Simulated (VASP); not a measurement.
# Cs9Pb8Cl24 (a cell with a defect) in VASP: relaxation of the atoms with PBEsol

Aim: the relaxation of the atoms of Cs9Pb8Cl24 (a cell with a defect) with PBEsol.

Program: VASP 6.6.1. These are calculated values, not measurements. Logs are shortened: lines on timing, memory, paths and dates and some standing lists are left out, and cuts for length are marked.

## 1. The cell of the first run

The cell holds a defect, 41 atoms: a = 11.234 Å, b = 11.234 Å, c = 11.234 Å, α = 90.00°, β = 90.00°, γ = 90.00°.

## 2. Relaxation of the atoms, PBEsol

INCAR

```
PREC = Accurate ; ENCUT = 450
EDIFF = 1E-7 ; ISMEAR = -1
SIGMA = 0.05 ; LREAL = Auto
LASPH = True ; NELM = 120
ALGO = Normal ; ISIF = 2
LWAVE = False ; LCHARG = False
GGA = PS ; IBRION = 2
NSW = 100 ; EDIFFG = -0.03
NELECT = 360.0 ; ISYM = -1
GGA_COMPAT = False ; NELMIN = 4
KPAR = 1
```

KPOINTS

```
explicit points
1
Reciprocal
  0.25000000   0.25000000   0.25000000 1
```

POSCAR

```
Cs9Pb8Cl24
1.0
   11.2343380000      0.0000000000      0.0000000000
    0.0000000000     11.2343380000      0.0000000000
    0.0000000000      0.0000000000     11.2343380000
Cs Pb Cl
9 8 24
Direct
    0.0010860000      0.0017010000      0.9999400000
    0.0024660000      0.0007920000      0.5000650000
    0.0020250000      0.5004330000      0.0010760000
    0.9996770000      0.4984920000      0.5027840000
    0.4986690000      0.9977620000      0.9992450000
    0.5049720000      0.9985480000      0.4998130000
    0.4996130000      0.4975720000      0.0017990000
    0.5042170000      0.5002820000      0.5010640000
    0.2499810000      0.5027460000      0.4990830000
    0.2547410000      0.2508200000      0.2470420000
    0.2507350000      0.2503830000      0.7518110000
    0.2487650000      0.7495200000      0.2500000000
    0.2479590000      0.7501900000      0.7515930000
    0.7513690000      0.2506560000      0.2488820000
    0.7536850000      0.2487110000      0.7505430000
    0.7517760000      0.7512780000      0.2523530000
    0.7492180000      0.7497170000      0.7489800000
    0.2499570000      0.2524850000      0.0014700000
    0.2469680000      0.2523650000      0.4996290000
    0.2520150000      0.7503260000      0.0012170000
    0.2531030000      0.7487100000      0.5005270000
    0.7504990000      0.2531750000      0.0024220000
    0.7542420000      0.2492320000      0.5008320000
    0.7497060000      0.7516840000      0.9977650000
    0.7521190000      0.7513080000      0.5010630000
    0.9992410000      0.2493150000      0.2492430000
    0.0005050000      0.2491640000      0.7490950000
    0.0018080000      0.7494570000      0.2473790000
    0.9996290000      0.7476630000      0.7505440000
    0.5016660000      0.2506720000      0.2483150000
    0.4993380000      0.2517140000      0.7479230000
    0.4989400000      0.7490480000      0.2515690000
    0.4995520000      0.7496610000      0.7474010000
    0.2505890000      0.0022300000      0.2502330000
    0.2482180000      0.9982670000      0.7489620000
    0.2490200000      0.4972440000      0.2484420000
    0.2494320000      0.5004200000      0.7490000000
    0.7529310000      0.9996720000      0.2516030000
    0.7519360000      0.0001050000      0.7505670000
    0.7485900000      0.5017950000      0.2489830000
    0.7498390000      0.4969670000      0.7515730000
```

Potentials or basis: VASP PAW PBE potentials, release 64 (Cs_sv, Pb_d, Cl).

Command:

```sh
$ cat potpaw_PBE.64/Cs_sv/POTCAR potpaw_PBE.64/Pb_d/POTCAR potpaw_PBE.64/Cl/POTCAR > POTCAR
$ mpirun -np 4 vasp_std > vasp.out
```

OUTCAR:

```text
PREC = Accurate
   ENCUT = 450
   EDIFF = 1E-7
   ISMEAR = -1
   LREAL = Auto
   LASPH = True
   NELM = 120
   ISIF = 2
   GGA = PS
   IBRION = 2
   NSW = 100
   EDIFFG = -0.03
   NELECT = 360.0
   ISYM = -1
   NELMIN = 4

 ion  position               nearest neighbor table
   1  0.001  0.002  1.000-
   2  0.002  0.001  0.500-
   3  0.002  0.500  0.001-
   4  1.000  0.498  0.503-   9 2.81
   5  0.499  0.998  0.999-
   6  0.505  0.999  0.500-
   7  0.500  0.498  0.002-
   8  0.504  0.500  0.501-   9 2.86
   9  0.250  0.503  0.499-  21 2.76  37 2.81   4 2.81  19 2.81  36 2.82   8 2.86
  10  0.255  0.251  0.247-  18 2.76  36 2.77  30 2.77  34 2.79  19 2.84  26 2.87
  11  0.251  0.250  0.752-  31 2.79  18 2.80  37 2.81  27 2.81  35 2.83  19 2.83
  12  0.249  0.750  0.250-  28 2.77  20 2.80  32 2.81  21 2.81  36 2.83  34 2.84
  13  0.248  0.750  0.752-  35 2.79  29 2.79  20 2.80  37 2.81  21 2.82  33 2.83
  14  0.751  0.251  0.249-  22 2.77  26 2.78  30 2.81  38 2.82  40 2.82  23 2.83
  15  0.754  0.249  0.751-  27 2.77  41 2.79  39 2.79  23 2.81  22 2.83  31 2.86
  16  0.752  0.751  0.252-  38 2.79  25 2.79  40 2.80  28 2.81  32 2.84  24 2.86
  17  0.749  0.750  0.749-  25 2.79  24 2.80  33 2.80  39 2.81  29 2.81  41 2.84
  18  0.250  0.252  0.001-  10 2.76  11 2.80
  19  0.247  0.252  0.500-   9 2.81  11 2.83  10 2.84
  20  0.252  0.750  0.001-  12 2.80  13 2.80
  21  0.253  0.749  0.501-   9 2.76  12 2.81  13 2.82
  22  0.750  0.253  0.002-  14 2.77  15 2.83
  23  0.754  0.249  0.501-  15 2.81  14 2.83
  24  0.750  0.752  0.998-  17 2.80  16 2.86
  25  0.752  0.751  0.501-  17 2.79  16 2.79
  26  0.999  0.249  0.249-  14 2.78  10 2.87
  27  0.001  0.249  0.749-  15 2.77  11 2.81
  28  0.002  0.749  0.247-  12 2.77  16 2.81
  29  1.000  0.748  0.751-  13 2.79  17 2.81
  30  0.502  0.251  0.248-  10 2.77  14 2.81
  31  0.499  0.252  0.748-  11 2.79  15 2.86
  32  0.499  0.749  0.252-  12 2.81  16 2.84
  33  0.500  0.750  0.747-  17 2.80  13 2.83
  34  0.251  0.002  0.250-  10 2.79  12 2.84
  35  0.248  0.998  0.749-  13 2.79  11 2.83
  36  0.249  0.497  0.248-  10 2.77   9 2.82  12 2.83
  37  0.249  0.500  0.749-  13 2.81   9 2.81  11 2.81
  38  0.753  1.000  0.252-  16 2.79  14 2.82
  39  0.752  0.000  0.751-  15 2.79  17 2.81
  40  0.749  0.502  0.249-  16 2.80  14 2.82
  41  0.750  0.497  0.752-  15 2.79  17 2.84

IMPORTANT INFORMATION: All symmetrisations will be switched off!
NOSYMM: (Re-)initialisation of all symmetry stuff for point group C_1.

----------------------------------------------------------------------------------------

                                     Primitive cell

  volume of cell :    1417.8897

  direct lattice vectors                    reciprocal lattice vectors
    11.234338000  0.000000000  0.000000000     0.089012811  0.000000000  0.000000000
     0.000000000 11.234338000  0.000000000     0.000000000  0.089012811  0.000000000
     0.000000000  0.000000000 11.234338000     0.000000000  0.000000000  0.089012811

  length of vectors
    11.234338000 11.234338000 11.234338000     0.089012811  0.089012811  0.089012811

  position of ions in fractional coordinates (direct lattice)
     0.001086000  0.001701000  0.999940000
     0.002466000  0.000792000  0.500065000
     0.002025000  0.500433000  0.001076000
     0.999677000  0.498492000  0.502784000
     0.498669000  0.997762000  0.999245000
     0.504972000  0.998548000  0.499813000
[... 33 lines left out ...]
     0.748590000  0.501795000  0.248983000
     0.749839000  0.496967000  0.751573000

  ion indices of the primitive-cell ions
   primitive index   ion index
                 1           1
                 2           2
                 3           3
                 4           4
                 5           5
                 6           6
[... 33 lines left out ...]
                40          40
                41          41

----------------------------------------------------------------------------------------

 KPOINTS: explicit points

Read explicit list of k-points.

 Found      1 k-points:

 Following reciprocal coordinates:
            Coordinates               Weight
  0.250000  0.250000  0.250000      1.000000
   k-points           NKPTS =      1   k-points in BZ     NKDIM =      1   number of bands    NBANDS=    216
   number of dos      NEDOS =    301   number of ions     NIONS =     41
   total plane-waves  NPLWV = 512000
   dimension x,y,z NGX =    80 NGY =   80 NGZ =   80
   dimension x,y,z NGXF=   160 NGYF=  160 NGZF=  160
   ions per type =               9   8  24
   NGX,Y,Z   is equivalent  to a cutoff of  11.84, 11.84, 11.84 a.u.
   NGXF,Y,Z  is equivalent  to a cutoff of  23.68, 23.68, 23.68 a.u.
 SYSTEM =  unknown system
   PREC   = accura    normal or accurate (medium, high low for compatibility)
   ISTART =      0    job   : 0-new  1-cont  2-samecut
   ICHARG =      2    charge: 1-file 2-atom 10-const
   ISPIN  =      1    spin polarized calculation?
   LNONCOLLINEAR =      F non collinear calculations
   LSORBIT =      F    spin-orbit coupling
   LASPH  =      T    aspherical Exc in radial PAW
   ENCUT  =  450.0 eV  33.07 Ry    5.75 a.u.  19.43 19.43 19.43*2*pi/ulx,y,z
   NELM   =    120;   NELMIN=  4; NELMDL= -5     # of ELM steps
   EDIFF  = 0.1E-06   stopping-criterion for ELM
   LREAL  =      T    real-space projection
   EDIFFG = -.3E-01   stopping-criterion for IOM
   NSW    =    100    number of steps for IOM
   IBRION =      2    ionic relax: 0-MD 1-quasi-New 2-CG
   NFREE  =      1    steps in history (QN), initial steepest desc. (CG)
   ISIF   =      2    stress and relaxation
   ISYM   =     -1    0-nonsym 1-usesym 2-fastsym
   POTIM  = 0.5000    time-step for ionic-motion
   TEBEG  =    0.0;   TEEND  =   0.0 temperature during run
   PSTRESS=    0.0 pullay stress
   NELECT =     360.0000    total number of electrons
   NUPDOWN=      -1.0000    fix difference up-down
   EMIN   =  10.00;   EMAX   =-10.00  energy-range for DOS
   EFERMI =   0.00;   METHOD = LEGACY
   ISMEAR =    -1;   SIGMA  =   0.05  broadening in eV -4-tet -1-fermi 0-gaus
   EFERMI_NEDOS =   21; number of points for ismear=-14 and -15
   IALGO  =     38    algorithm
   IMIX   =      4    mixing-type and parameters
     AMIX     =   0.40;   BMIX     =  1.00
     AMIX_MAG =   1.60;   BMIX_MAG =  1.00
  volume/ion in A,a.u.               =      34.58       233.38
  Fermi-wavevector in a.u.,A,eV,Ry     =   1.036641  1.958967 14.621141  1.074624
  Thomas-Fermi vector in A             =   2.171041
   LORBIT       =      0    0 simple, 1 ext, 2 COOP (PROOUT), +10 PAW based schemes
   GGA     = PS    functional components
   LHFCALC =     F    Hartree Fock is set to
   AEXX    =    0.0000 exact exchange contribution
   IVDW    =     0    specifies the selected vdW correction
   LEPSILON=     F    determine dielectric tensor
   LRPA    =     F    only Hartree local field effects (RPA)
 conjugate gradient relaxation of ions
 non-spin polarized calculation
  energy-cutoff  :      450.00
  volume of cell :     1417.89
 maximum number of plane-waves:     30736
 NGX is ok and might be reduce to    80
   NGX = 39   NGY = 39   NGZ = 39

--------------------------------------- Ionic step        1  -------------------------------------------

 number of electron     359.9999989 magnetization

 Free energy of the ion-electron system (eV)
  ---------------------------------------------------
  ext. energy  EPLUGINS =         0.00000000
  ---------------------------------------------------
  free energy    TOTEN  =      -147.64099211 eV

  energy without entropy =     -147.64099211  energy(sigma->0) =     -147.64099211

------------------------ aborting loop because EDIFF is reached ----------------------------------------

  FORCE on cell =-STRESS in cart. coord.  units (eV):
  Direction    XX          YY          ZZ          XY          YZ          ZX
  --------------------------------------------------------------------------------------
  -------------------------------------------------------------------------------------
  Total       16.4846943      4.9596559      4.0908562      0.0008179     -0.1070350     -0.3046872
  in kB       18.6272620      5.6042780      4.6225576      0.0009242     -0.1209467     -0.3442884
  external PRESSURE =       9.6180325 kB  Pullay stress =       0.0000000 kB
[... 206 lines left out ...]
  FREE ENERGIE OF THE ION-ELECTRON SYSTEM (eV)
  ---------------------------------------------------
  free  energy   TOTEN  =      -150.9158077191 eV

  energy  without entropy=     -150.9158077190  energy(sigma->0) =     -150.91580772

[... ionic steps 4 to 61 ...]

--------------------------------------- Ionic step       62  -------------------------------------------

 number of electron     359.9999980 magnetization

------------------------ aborting loop because EDIFF is reached ----------------------------------------

  FORCE on cell =-STRESS in cart. coord.  units (eV):
  Direction    XX          YY          ZZ          XY          YZ          ZX
  --------------------------------------------------------------------------------------
  -------------------------------------------------------------------------------------
  Total      -10.6013887     -9.0964179    -10.1501040     -0.1238952     -0.1415339     -0.1101607
  in kB      -11.9792846    -10.2787080    -11.4693450     -0.1399982     -0.1599295     -0.1244787
  external PRESSURE =     -11.2424459 kB  Pullay stress =       0.0000000 kB
[... 135 lines left out ...]
  energy  without entropy=     -152.6244179935  energy(sigma->0) =     -152.62441799

--------------------------------------- Ionic step       64  -------------------------------------------

 number of electron     359.9999984 magnetization

 Free energy of the ion-electron system (eV)
  ---------------------------------------------------
  ext. energy  EPLUGINS =         0.00000000
  ---------------------------------------------------
  free energy    TOTEN  =      -152.62792928 eV

  energy without entropy =     -152.62792928  energy(sigma->0) =     -152.62792928

 E-fermi :   1.7707     XC(G=0):  -8.1166

 val. band max:        0.5441853815   @ k =   0.2500   0.2500   0.2500
 cond. band min:       3.9107655233   @ k =   0.2500   0.2500   0.2500
 fundamental gap:      3.3665801419
 Fermi energy:         1.7706851855

 k-point     1 :       0.2500    0.2500    0.2500
  band No.  band energies     occupation
      1     -19.4779      2.00000
      2     -19.3897      2.00000
      3     -19.2716      2.00000
      4     -19.2484      2.00000
      5     -19.2193      2.00000
      6     -19.1645      2.00000
[... 184 lines left out ...]
    191       4.5684      0.00000
    192       4.6996      0.00000
 [bands above 192 left out]

------------------------ aborting loop because EDIFF is reached ----------------------------------------

  FORCE on cell =-STRESS in cart. coord.  units (eV):
  Direction    XX          YY          ZZ          XY          YZ          ZX
  --------------------------------------------------------------------------------------
  -------------------------------------------------------------------------------------
  Total      -10.5993093     -9.3080686    -10.0942242     -0.0901511     -0.1216108     -0.0977010
  in kB      -11.9769349    -10.5178676    -11.4062023     -0.1018683     -0.1374170     -0.1103995
  external PRESSURE =     -11.3003349 kB  Pullay stress =       0.0000000 kB
[... 56 lines left out ...]
  FREE ENERGIE OF THE ION-ELECTRON SYSTEM (eV)
  ---------------------------------------------------
  free  energy   TOTEN  =      -152.6279292767 eV

  energy  without entropy=     -152.6279292767  energy(sigma->0) =     -152.62792928

 reached required accuracy - stopping structural energy minimisation
```

Wall time 2 h (4 MPI ranks of AMD EPYC 7R13 (Zen 3), shared host); peak memory 0.41 GiB.

Results:

```
Free energy                  : -152.6279 eV
Energy gained by relaxing    : 121.6 meV/atom
Ionic steps                  : 64
Largest force after relaxing : 0.023 eV/Å
```

Forces on the atoms (eV/Å):
```
Cs   0.014 -0.005  0.001
Cs   0.007 -0.002 -0.012
Cs   0.006  0.005  0.000
Cs  -0.009 -0.003 -0.009
Cs  -0.013  0.009 -0.005
Cs  -0.009 -0.011 -0.001
Cs   0.001 -0.013  0.001
Cs   0.004 -0.007  0.006
Cs  -0.017 -0.007  0.008
Pb   0.010 -0.003 -0.010
Pb   0.012  0.013  0.009
Pb   0.004  0.000 -0.005
Pb   0.008 -0.003  0.006
Pb   0.003  0.010  0.009
Pb  -0.010  0.006 -0.002
Pb  -0.002 -0.014 -0.018
Pb  -0.009 -0.007  0.012
Cl   0.000  0.001 -0.007
Cl   0.006  0.005  0.007
Cl   0.007  0.003  0.018
Cl   0.020 -0.002 -0.006
Cl   0.000  0.005  0.003
Cl  -0.004  0.002 -0.010
Cl  -0.006  0.008 -0.001
Cl  -0.011  0.007  0.001
Cl   0.017  0.003  0.004
Cl   0.008 -0.004 -0.004
Cl   0.007  0.006  0.008
Cl  -0.010  0.001 -0.010
Cl  -0.016  0.003 -0.005
Cl  -0.004  0.002  0.009
Cl  -0.006  0.000  0.004
Cl   0.001 -0.005  0.000
Cl   0.004  0.000 -0.002
Cl   0.011 -0.013  0.011
Cl   0.003 -0.005  0.005
Cl   0.006  0.006 -0.009
Cl  -0.005  0.015 -0.007
Cl  -0.007  0.007  0.013
Cl  -0.008 -0.005  0.001
Cl  -0.011 -0.008 -0.014
```

The path:
```csv
step,energy change (eV),largest force (eV/Å),pressure (GPa)
1,0.0000,4.7395,0.96
3,-3.2748,1.1758,0.03
5,-3.7569,0.4592,-0.08
7,-3.9324,0.1538,-0.20
9,-3.9939,0.1372,-0.27
11,-4.0183,0.0975,-0.30
13,-4.0450,0.0572,-0.32
15,-4.0537,0.0429,-0.32
17,-4.0586,0.0363,-0.32
19,-4.0617,0.0619,-0.32
21,-4.0685,0.0846,-0.35
23,-4.0754,0.0464,-0.39
25,-4.0778,0.0385,-0.40
27,-4.0816,0.0492,-0.40
29,-4.0890,0.0808,-0.42
31,-4.0898,0.1053,-0.42
33,-4.1020,0.1008,-0.43
35,-4.1347,0.2902,-0.49
37,-4.1421,0.2945,-0.50
39,-4.1746,0.3158,-0.53
41,-4.1790,0.5525,-0.71
43,-4.2663,0.3913,-0.66
45,-4.4296,0.3380,-0.81
47,-4.6807,0.3301,-0.92
49,-4.7700,0.2099,-1.01
51,-4.8588,0.1355,-1.06
53,-4.8959,0.1402,-1.09
55,-4.9253,0.1065,-1.09
57,-4.9514,0.1186,-1.11
59,-4.9672,0.0621,-1.11
61,-4.9778,0.0465,-1.12
63,-4.9834,0.0541,-1.13
64,-4.9869,0.0226,-1.13
```

Final structure:
```
Cs Pb Cl
1.0
    11.23434    0.00000    0.00000
     0.00000   11.23434    0.00000
     0.00000    0.00000   11.23434
Cs Pb Cl
9 8 24
Direct
  0.05560 0.00313 0.99822
  0.98933 0.00318 0.49195
  0.98951 0.50368 0.99906
  0.99350 0.49833 0.50471
  0.50229 0.99760 0.00147
  0.49311 0.97986 0.50106
  0.48829 0.49756 0.00171
  0.64640 0.50135 0.50007
  0.34180 0.50173 0.49851
  0.24299 0.24888 0.24892
  0.24413 0.24868 0.75096
  0.24198 0.75205 0.24774
  0.24284 0.75221 0.75102
  0.74390 0.24681 0.24697
  0.74428 0.24692 0.75374
  0.74615 0.75276 0.24693
  0.74629 0.75363 0.75414
  0.28518 0.24386 0.00027
  0.19058 0.24539 0.50005
  0.28608 0.75399 0.99907
  0.18812 0.75722 0.49954
  0.69321 0.25473 0.00074
  0.79575 0.24600 0.50083
  0.69353 0.73989 0.00062
  0.79836 0.75566 0.50041
  0.99423 0.21048 0.21521
  0.99443 0.21806 0.78767
  0.99466 0.78714 0.20844
  0.99536 0.78279 0.79307
  0.49416 0.30595 0.29669
  0.49405 0.30433 0.70087
  0.49433 0.70336 0.30260
  0.49488 0.70556 0.69415
  0.28409 0.99995 0.25004
  0.28349 0.00033 0.74999
  0.19247 0.50045 0.24050
  0.19567 0.50044 0.75933
  0.69644 0.99896 0.25945
  0.69647 0.99974 0.74244
  0.79819 0.49938 0.24580
  0.79466 0.50026 0.75687
```

Levels at points of the mesh, in eV from the Fermi level:
```csv
k point,band 178,band 179,band 180,band 181,band 182,band 183
"(0.25, 0.25, 0.25)",-1.63,-1.60,-1.23,2.14,2.30,2.39
```

Caveat: the cell carries a net charge on a neutralising background, which shifts energy and pressure; the cell is charged against a uniform background, so pressure and absolute levels hang on convention; the PAW data sets were made with another functional, which shifts forces and pressure a little; spin-orbit coupling is left out, which moves the levels of the heavy elements.
